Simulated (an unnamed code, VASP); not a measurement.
Ti in VASP and in the unnamed code

File INCAR:

```
PREC = Accurate
ENCUT = 520
EDIFF = 1E-6
ISMEAR = 0
SIGMA = 0.15
LREAL = False
LASPH = True
NELM = 100
ALGO = Fast
ISIF = 2
LWAVE = False
LCHARG = False
GGA = PE
NBANDS = 25
```

Contents of KPOINTS:

```
regular mesh
0
Gamma
  12 12 14
```

Contents of POSCAR:

```
Ti
1.0
    4.5790987804      0.0000000000      0.0000000000
   -2.2895493902      3.9656158702      0.0000000000
    0.0000000000      0.0000000000      2.6052000000
Ti
3
Direct
    0.0000000000      0.0000000000      0.0000000000
    0.3333333333      0.6666666667      0.5000000000
    0.6666666667      0.3333333333      0.5000000000
```

Input for the unnamed code:

```yaml
crystal:
  lattice:
    - [4.5790987804, 0.0, 0.0]
    - [-2.2895493902, 3.9656158702, 0.0]
    - [0.0, 0.0, 2.6052]
  atoms:
    - { symbol: Ti, position: [0.0, 0.0, 0.0] }
    - { symbol: Ti, position: [0.3333333333, 0.6666666667, 0.5] }
    - { symbol: Ti, position: [0.6666666667, 0.3333333333, 0.5] }
basis:
  ecutwfc: 520.0
kpoints:
  mp_grid: { grid: [12, 12, 14] }
hamiltonian:
  xc: pbe
  pseudopotentials: { kind: paw, paw: { folder: soft_1 } }
scf:
  occupations: { method: gaussian, width: 0.15 }
output:
  forces: true
  stress: true
  eigenvalues: true
```

Alike in both runs: task single point; functional PBE; k mesh 12 × 12 × 14; occupations gaussian, width 0.15 eV; no spin polarisation.

|  | VASP | unnamed code |
| --- | --- | --- |
| version | VASP 6.6.1 | unnamed code |
| potentials or method | VASP PAW PBE potentials, release 64 (Ti_sv) | scalar-relativistic, plane waves, PAW |
| plane-wave cutoff (eV) | 520 | 520 |
| valence electrons in the cell | 36 | 36 |

The unnamed code gave:

* gap on the k mesh at the Fermi level (eV): none
* pressure (GPa): 11.6
* traceless stress, the component that is largest in VASP (GPa): 11.23

**Question.** What did VASP give for the same quantities?

**Answer.** gap on the k mesh at the Fermi level (eV): none; pressure (GPa): 11.2; traceless stress, the component that is largest in VASP (GPa): 11.22.

A gap of «none» marks a metal or a gap that the smearing closes. With one functional, cell and mesh, what is left measures potentials, basis and numerics.

How long it took:

|  | VASP | unnamed code |
| --- | --- | --- |
| wall time | not given | 9.7 s |
| run on | 1 core | 2 threads |
| processor | Intel Xeon 8259CL | Arm Neoverse N1 |
| launch command | `mpirun -np 1 vasp_std > vasp.out` | `dft run input.yaml --threads 2 --pin off --max-ram 4096MiB --backend cpu --events-out ev --progress --plain --runs-dir out` |

Each time is that of a single run on a shared host, so it is rough. A time includes anything else that the run computed. The unnamed code was a development build.
